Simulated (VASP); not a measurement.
Here is a VASP 6.6.1 calculation.

INCAR

```
  PREC = Accurate
  ENCUT = 520
  EDIFF = 1E-8
  ISMEAR = -1
  SIGMA = 0.02
  LREAL = False
  LASPH = True
  NELM = 120
  ALGO = Normal
  ISIF = 2
  LWAVE = False
  LCHARG = False
  GGA = PS
  LEFG = True
  NBANDS = 15
  GGA_COMPAT = False
```

Contents of KPOINTS:

```
regular mesh
0
Gamma
  12 12 10
```

POSCAR

```
TaN
1.0
    2.9379988584      0.0000000000      0.0000000000
   -1.4689994292      2.5443816477      0.0000000000
    0.0000000000      0.0000000000      2.8541700000
Ta N
1 1
Direct
    0.3333333333      0.6666666667      0.5000000000
    0.0000000000      0.0000000000      0.0000000000
```

Potentials or basis: VASP PAW PBE potentials, release 64 (Ta_pv, N).

Run with:

```console
$ cat potpaw_PBE.64/Ta_pv/POTCAR potpaw_PBE.64/N/POTCAR > POTCAR
$ mpirun -np 1 vasp_std > vasp.out
```

Q: Estimate the pressure.

A: -0.2 GPa.

Q: Estimate the band gap on the k mesh.

A: Zero (bands 8 and 9 overlap by 0.48 eV).

Stress tensor (GPa, compression positive):
```
-2.51  0.00  0.00
 0.00 -2.51  0.00
 0.00  0.00  4.39
```

Caveat: the cell differs from its parent crystal (zz strain of -1 %); the stress differs along the axes, from -3 to 4 GPa; without QUAD_EFG the Cq values of the log hold for a quadrupole moment of 1 mb, not for the nuclei; the PAW data sets were made with another functional, which shifts forces and pressure a little; spin-orbit coupling is left out, which moves the levels of the heavy elements.

Run time: the VASP run behind this (2 atoms in its input) took 25 s on one MPI rank of Intel Xeon 8481C. The host was shared, so the time is rough.
